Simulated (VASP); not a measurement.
A run of VASP 6.6.1 is set up as follows.

Contents of INCAR:

```
SYSTEM = ZnMo59S119
ALGO     = Normal         ! electronic algorithm
EDIFF    = 1E-6           ! SCF threshold, eV
ENCUT    = 400            ! plane-wave cutoff, eV
GGA      = PE             ! functional
GGA_COMPAT= .FALSE.      
ISIF     = 2              ! what is computed and relaxed
ISMEAR   = -1             ! smearing method
LASPH    = .TRUE.         ! aspherical terms in the spheres
LCHARG   = .FALSE.        ! write CHGCAR
LREAL    = Auto         
LUSENCCL = .FALSE.      
LWAVE    = .FALSE.        ! write WAVECAR
NBANDS   = 871            ! bands
NELM     = 120            ! most SCF steps
PREC     = Accurate       ! precision mode
SIGMA    = 0.01           ! smearing width, eV
```

Contents of KPOINTS:

```
k-points
0
G
  1 1 1
  0 0 0
```

The input POSCAR:

```
ZnMo59S119
1.0
   15.6116446600      0.0000001400      0.0000000000
   -0.0000001500     16.2240970400      0.0000000000
    0.0000000000      0.0000000000     12.0827026900
Mo S Zn
59 119 1
Direct
   -0.0008309801      0.2225642506      0.2501288890
    0.0997039096      0.0558804588      0.2500530781
   -0.0006794277      0.1114685147      0.7500800303
    0.0992466249      0.2781128574      0.7500855754
    0.0014625034      0.5562821140      0.2502100794
    0.0983840006      0.3891441213      0.2503437416
[... 171 lines left out ...]
    0.9012239548      0.9454237629      0.1194799737
    0.6386872938      0.5342122208      0.2547620412
```

Potentials or basis: VASP PAW PBE potentials, release 64 (Mo_sv, S, Zn).

Launch:

```sh
$ cat potpaw_PBE.64/Mo_sv/POTCAR potpaw_PBE.64/S/POTCAR potpaw_PBE.64/Zn/POTCAR > POTCAR
$ mpirun -np 1 vasp_gam > vasp.out
```

(1) Estimate the pressure.

(2) Estimate the largest force.

Answers

(1) 6.5 GPa.

(2) 0.799 eV/Å.

Caveat: the k points lie up to 0.52 Å⁻¹ apart.

The PBE single point behind this (179 atoms in its input) took 6.5 min (wall time) on one NVIDIA H100 GPU, with one MPI rank of AMD EPYC 7R13 (Zen 3). The host and GPU were shared with other jobs, which can slow a run.
